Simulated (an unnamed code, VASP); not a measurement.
**Hf: VASP beside the unnamed code**

```xyz
2
Lattice="3.3246 0.0000 0.0000 -1.6623 2.8792 0.0000 0.0000 0.0000 5.0578" Properties=species:S:1:pos:R:3 pbc="T T T"
Hf    1.6623    0.9597    3.7934
Hf    0.0000    1.9194    1.2645
```

Change from the starting cell: strain_xy = 0.04.

Alike in both runs: task single point; functional PBEsol; k mesh 10 × 10 × 5; occupations fermi-dirac, width 0.05 eV; no spin polarisation.

|  | VASP | unnamed code |
| --- | --- | --- |
| version | VASP 6.6.1 | unnamed code |
| potentials or method | VASP PAW PBE potentials, release 64 (Hf_pv), cutoff 500 eV | all-electron LAPW, scalar-relativistic |

```csv
,VASP,unnamed code,unnamed code less VASP
gap on the k mesh at the Fermi level (eV),none,none,-
pressure (GPa),-10.9,-10.5,+0.41
"traceless stress, the component that is largest in VASP (GPa)",2.23,2.29,+0.054
```

VASP's potentials were made for PBE, not for PBEsol. A gap of «none» marks a metal or a gap that the smearing closes. The unnamed code ran all-electron here, and VASP with PAW potentials.

Spin-orbit coupling is off throughout.

How long it took:

|  | VASP | unnamed code |
| --- | --- | --- |
| wall time | not given | 16 s |
| run on | 1 core | 1 thread |
| processor | Intel Xeon 8259CL | Arm Neoverse V1 |
| launch command | `mpirun -np 1 vasp_std > vasp.out` | `dft run input.yaml --threads 1 --pin off --max-ram 3072MiB --backend cpu --events-out ev --progress --plain --runs-dir out` |

Each time is that of a single run on a shared host, so it is rough. A time includes anything else that the run computed. The unnamed code was a development build. These times show the scale of the cost.
